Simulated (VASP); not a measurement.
Runs of VASP 6.6.1 on NaZn2Rh. The structure is trigonal, space group R-3m (No. 166). Conventional cell: a = 3.417 Å, b = 3.417 Å, c = 17.132 Å, α = 90.00°, β = 90.00°, γ = 120.00°. Na (site symmetry -3m) has 6 Zn at 2.61 Å and 6 Na at 3.42 Å and 6 Rh at 3.47 Å within 3.5 Å. Zn (site symmetry 3m) has 3 Rh at 2.29 Å and 3 Na at 2.61 Å and 3 Zn at 3.04 Å within 3.1 Å. Within 3.0 Å of Rh (site symmetry -3m) lie 6 Zn at 2.29 Å. 

| level | spin | gap on the mesh (eV) | pressure (GPa) | largest force (eV/Å) |
| --- | --- | --- | --- | --- |
| PBE | collinear, zero start | none | (a) | 1.79 |
| revPBE | off | none | 40.8 | 1.87 |
| PBE | off | none | 38.0 | 1.79 |
| PBEsol | off | none | 32.2 | 1.43 |

Alike in all rows: task single point; potentials or basis VASP PAW PBE potentials, release 64 (Na_pv, Zn, Rh_pv); cell as given; k mesh 6 × 6 × 6; cutoff (eV) 500; smearing fermi-dirac 0.0884 eV.

**Question.** Fill in the values left out.

**Answer.** (a) 37.9.

Caveats: the stress differs along the axes, from 32 to 41 GPa (at least some runs); forces of over 1 eV/Å act on the atoms, so gaps and moduli don't describe the material at rest (at least some runs); the PAW data sets were made with another functional, which shifts forces and pressure a little (at least some runs); the stress differs along the axes, from 35 to 44 GPa (at least some runs); the stress differs along the axes, from 27 to 35 GPa (at least some runs).

A k mesh can miss the band edges, and the runs leave out spin-orbit coupling on Rh.

A gap of «none» marks levels without a gap at the run's occupations.

Wall times with 4 atoms in the input: PBEsol single point, 32 s; revPBE single point, 73 s; PBE single point (2 runs), 48 s to 1.7 min each. They ran on one MPI rank of Intel Xeon (Emerald Rapids) or Intel Xeon 8481C. Launch command: `mpirun -np 1 vasp_std > vasp.out`. The times give a sense of scale, and aren't a controlled comparison. The hosts were shared, so the times are rough.
